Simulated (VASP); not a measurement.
Here is a VASP 6.6.1 calculation.

File INCAR:

```
SYSTEM = Ti
PREC     = Accurate       ! precision mode
ENCUT    = 500            ! plane-wave cutoff, eV
EDIFF    = 1E-6           ! SCF threshold, eV
ISMEAR   = 1              ! smearing method
SIGMA    = 0.1            ! smearing width, eV
LREAL    = .FALSE.        ! projectors in reciprocal space
LASPH    = .TRUE.         ! aspherical terms in the spheres
NELM     = 120            ! most SCF steps
ALGO     = Normal         ! electronic algorithm
ISIF     = 2              ! what is computed and relaxed
LWAVE    = .FALSE.        ! write WAVECAR
LCHARG   = .TRUE.         ! write CHGCAR
GGA      = B5             ! functional
ALDAX    = 1.0          
AGGAX    = 1.0          
AGGAC    = 1.0          
ALDAC    = 0.0          
LELF     = .TRUE.         ! ELF
LVHAR    = .TRUE.       
NBANDS   = 19             ! bands
GGA_COMPAT= .FALSE.
```

Contents of KPOINTS:

```
Automatic mesh
0
G
  13 13 7
  0 0 0
```

POSCAR

```
Ti
1.0
    2.9500000000      0.0000000000      0.0000000000
   -1.4750000000      2.5547750000      0.0000000000
    0.0000000000      0.0000000000      4.6800000000
Ti
2
Direct
    0.3333333333      0.6666666667      0.2500000000
    0.6666666667      0.3333333333      0.7500000000
```

Potentials or basis: VASP PAW PBE potentials, release 64 (Ti_sv).

The run is started by

```console
$ cat potpaw_PBE.64/Ti_sv/POTCAR > POTCAR
$ mpirun -np 1 vasp_std > vasp.out
```

Problem. Predict the pressure.

Solution. 0.8 GPa.

Problem. What does it give for the band gap on the k mesh?

Solution. Zero (bands 12 and 13 overlap by 1.02 eV).

Stress tensor (GPa, compression positive):
```
0.82 0.00 0.00
0.00 0.82 0.00
0.00 0.00 0.90
```

Caveat: the PAW data sets were made with another functional, which shifts forces and pressure a little.

Timing: the BLYP single point behind this (2 atoms in its input) took 78 s (wall time) on one MPI rank of Intel Xeon (Emerald Rapids). The host was shared with other jobs, which can slow a run.
